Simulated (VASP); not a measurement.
Set up this calculation in VASP 6.6.1, as the native input.

```yaml
Task: single point
Functional: LDA
Potentials_or_basis: VASP PAW LDA potentials, release 64 (Zn, O_h)
Cutoff: 1340 eV
k_mesh: 8 × 8 × 4
Occupations: gaussian, width 0.01 eV
Spin: no spin polarisation
Dipole_correction: no
Further_INCAR_settings: ALGO = Normal; EDIFF = 1e-06; NBANDS = 26
```

The structure of ZnO lies in POSCAR:

```
ZnO
1.0
    3.2006156128      0.0000000000      0.0000000000
   -1.6003078064      2.7718144284      0.0000000000
    0.0000000000      0.0000000000      5.1741698040
Zn O
2 2
Direct
    0.3333333333      0.6666666667      0.5002674079
    0.6666666667      0.3333333333      0.0002674079
    0.6666666667      0.3333333333      0.3787425921
    0.3333333333      0.6666666667      0.8787425921
```

One way to write it, as run:

INCAR

```
SYSTEM = ZnO
  ALGO = Normal
  EDIFF = 1E-6
  ENCUT = 1340
  GGA = CA
  GGA_COMPAT = .FALSE.
  ISIF = 2
  ISMEAR = 0
  LASPH = .TRUE.
  LCHARG = .FALSE.
  LREAL = .FALSE.
  LWAVE = .FALSE.
  NBANDS = 26
  NELM = 120
  PREC = Accurate
  SIGMA = 0.01
```

KPOINTS

```
k-points
0
G
  8 8 4
  0 0 0
```

Potentials or basis: VASP PAW LDA potentials, release 64 (Zn, O_h).

Command:

```sh
$ cat potpaw_LDA.64/Zn/POTCAR potpaw_LDA.64/O_h/POTCAR > POTCAR
$ mpirun -np 1 vasp_std > vasp.out
```

Results of the run:

```json
{"Pressure": "-1.0 GPa", "Band gap on the k mesh": "0.79 eV"}
```

Caveat: semilocal functionals underestimate gaps, and a narrow one can read as zero.

Wall time 110 s on 1 thread of Intel(R) Xeon(R) 6975P-C (Granite Rapids), on a shared host, peak memory 0.32 GiB.
